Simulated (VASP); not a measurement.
**Nb: single point with PBEsol**

The system is Nb.

```
CELL_PARAMETERS angstrom
0.00000 2.11500 2.11500
2.11500 0.00000 2.11500
2.11500 2.11500 0.00000
ATOMIC_POSITIONS crystal
Nb 0.00000 0.00000 0.00000
```

This isn't the form of Nb at room conditions, which is bcc.

- Program: VASP 6.6.1
- Task: single point
- Functional: PBEsol
- Potentials or basis: VASP PAW PBE potentials, release 64 (Nb_sv)
- Cutoff: 500 eV
- k mesh: 16 × 16 × 16
- Occupations: fermi-dirac, width 0.05 eV
- Spin: no spin polarisation
- Dipole correction: no
- Further INCAR settings: ALGO = Normal; EDIFF = 1e-06; NBANDS = 12

```yaml
Pressure: -7.2 GPa
Band_gap_on_the_k_mesh: zero (an odd number of electrons rules out a gap without spin polarisation)
```

Levels at points of the mesh, in eV from the Fermi level:
```csv
k point,band 3,band 4,band 5,band 6,band 7,band 8,band 9,band 10
"(0.00, 0.00, 0.00)",-30.12,-30.12,-6.22,0.12,0.12,0.12,2.68,2.68
"(0.50, 0.00, 0.00)",-30.27,-30.27,-3.81,-0.07,-0.07,1.35,4.64,4.64
"(0.50, 0.50, 0.00)",-30.53,-30.53,-4.02,-3.27,3.53,4.61,5.20,5.20
```

Run time: 8.9 s on 1 thread of Intel(R) Xeon(R) 6975P-C (Granite Rapids), with other jobs on the host, peak memory 0.16 GiB.

Caveat: the cell stands under tension; the PAW data sets were made with another functional, which shifts forces and pressure a little.
